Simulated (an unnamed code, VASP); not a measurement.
**Two plane-wave programs on LiY2Ge2**

Contents of INCAR:

```
PREC = Accurate ; ENCUT = 600
EDIFF = 1E-7 ; ISMEAR = 0
SIGMA = 0.1 ; LREAL = F
LASPH = T ; NELM = 100
ALGO = Normal ; ISIF = 3
LWAVE = F ; LCHARG = F
GGA = PE ; IBRION = 2
NSW = 90 ; EDIFFG = -0.04
```

KPOINTS

```
Automatic mesh
0
Gamma
  6 6 4
```

File POSCAR:

```
LiY2Ge2
1.0
    4.4331456900      0.0000000000      0.0000000000
   -2.2165728500      3.8392167900      0.0000000000
    0.0000000000      0.0000000000      6.3007437600
Li Y Ge
1 2 2
Direct
    0.0000000000      0.0000000000      0.5000000000
    0.3333333300      0.6666666700      0.5000000000
    0.6666666700      0.3333333300      0.5000000000
    0.0000000000      0.0000000000      0.1493310100
    0.0000000000      0.0000000000      0.8506689900
```

Input for the unnamed code:

```yaml
crystal:
  lattice:
    - [4.43314569, 0.0, 0.0]
    - [-2.21657285, 3.83921679, 0.0]
    - [0.0, 0.0, 6.30074376]
  atoms:
    - { symbol: Li, position: [0.0, 0.0, 0.5] }
    - { symbol: "Y", position: [0.33333333, 0.66666667, 0.5] }
    - { symbol: "Y", position: [0.66666667, 0.33333333, 0.5] }
    - { symbol: Ge, position: [0.0, 0.0, 0.14933101] }
    - { symbol: Ge, position: [0.0, 0.0, 0.85066899] }
basis:
  ecutwfc: 420
kpoints:
  mp_grid: { grid: [6, 6, 4] }
hamiltonian:
  xc: pbe
scf:
  occupations: { method: gaussian, width: 0.1 }
  lower_state_search: "off"
output:
  forces: true
  stress: true
  eigenvalues: true
relax:
  adjacent_minimum: "off"
  f_tol: 0.04
  max_steps: 70
  cell: { stress_tol: 0.4 }
```

Alike in both runs: task relaxation of cell and atoms; functional PBE; k mesh 6 × 6 × 4; occupations gaussian, width 0.1 eV; no spin polarisation.

|  | VASP | unnamed code |
| --- | --- | --- |
| version | VASP 6.6.1 | unnamed code |
| potentials or method | VASP PAW PBE potentials, release 64 (Li_sv, Y_sv, Ge_d) | scalar-relativistic, plane waves, PAW |
| plane-wave cutoff (eV) | 600 | 420 |
| valence electrons in the cell | 53 | 53 |

```csv
,VASP,unnamed code,unnamed code less VASP
"gap on the k mesh at the Fermi level, each at its own relaxed structure (eV)",none,none,-
relaxed volume (Å³/atom),30.25,30.21,-0.048
relaxed length of the cell vector where the two differ most in proportion (Å),5.166,5.163,-0.0033
```

A gap of «none» marks a metal or a gap that the smearing closes.

Noted on VASP's run: the cutoff is under 1.25 times that of the potentials, so the pressure is a little rough; the volume moved by over 15 %.

How long it took:

- unnamed code: 55 s of wall time on 1 thread of an Arm Neoverse V1, started by `dft run input.yaml --threads 1 --pin off --max-ram 2048MiB --backend cpu --events-out ev --progress --plain --runs-dir out`.

Each run was timed once on a shared host, so it is rough. The unnamed code's time covers its whole relaxation, of 9 steps. The unnamed code was a development build. These times show the scale of the cost.
